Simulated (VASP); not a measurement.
Input of a VASP 6.6.1 run:

File INCAR:

```
ALGO = Normal
EDIFF = 1E-6
ENCUT = 600
GGA = PE
GGA_COMPAT = F
ISIF = 2
ISMEAR = 0
LASPH = T
LCHARG = F
LREAL = F
LWAVE = F
NBANDS = 22
NELM = 120
PREC = Accurate
SIGMA = 0.2
```

File KPOINTS:

```
k-points
0
Gamma
  4 4 4
```

POSCAR

```
PC5
1.0
    4.5383268487      0.0000000000      0.0000000000
   -2.2691634244      3.9303063417      0.0000000000
    0.0000000000      0.0000000000      4.3381936580
P C
1 5
Direct
    0.0000000000      0.0000000000      0.1337279960
    0.6666666667      0.3333333333      0.0100040226
    0.0000000000      0.3688280574      0.0187546529
    0.3333333333      0.6666666667      0.0100040226
    0.6311719426      0.6311719426      0.0187546529
    0.3688280574      0.0000000000      0.0187546529
```

Potentials or basis: VASP PAW PBE potentials, release 64 (P, C).

Launch:

```console
$ cat potpaw_PBE.64/P/POTCAR potpaw_PBE.64/C/POTCAR > POTCAR
$ mpirun -np 1 vasp_std > vasp.out
```

Q: What does it give for the largest force?

A: 0.055 eV/Å.

Q: What does it give for the pressure?

A: -0.3 GPa.

Q: Estimate the band gap on the k mesh.

A: Zero (an odd number of electrons rules out a gap without spin polarisation).

Stress tensor (GPa, compression positive):
```
-0.40  0.00  0.00
 0.00 -0.40  0.00
 0.00  0.00 -0.19
```

Caveat: the k points lie up to 0.40 Å⁻¹ apart, too coarse for converged energies and pressures of a metal; this functional lacks dispersion, which binds layers or chains, so the pressure and a relaxed spacing across them are unreliable; an odd number of electrons without spin polarisation forces a metal; a magnetic or distorted state may lie lower.

The PBE single point behind this (6 atoms in its input) took 18 s (wall time) on one MPI rank of Intel Xeon (Emerald Rapids). The host was shared with other jobs.
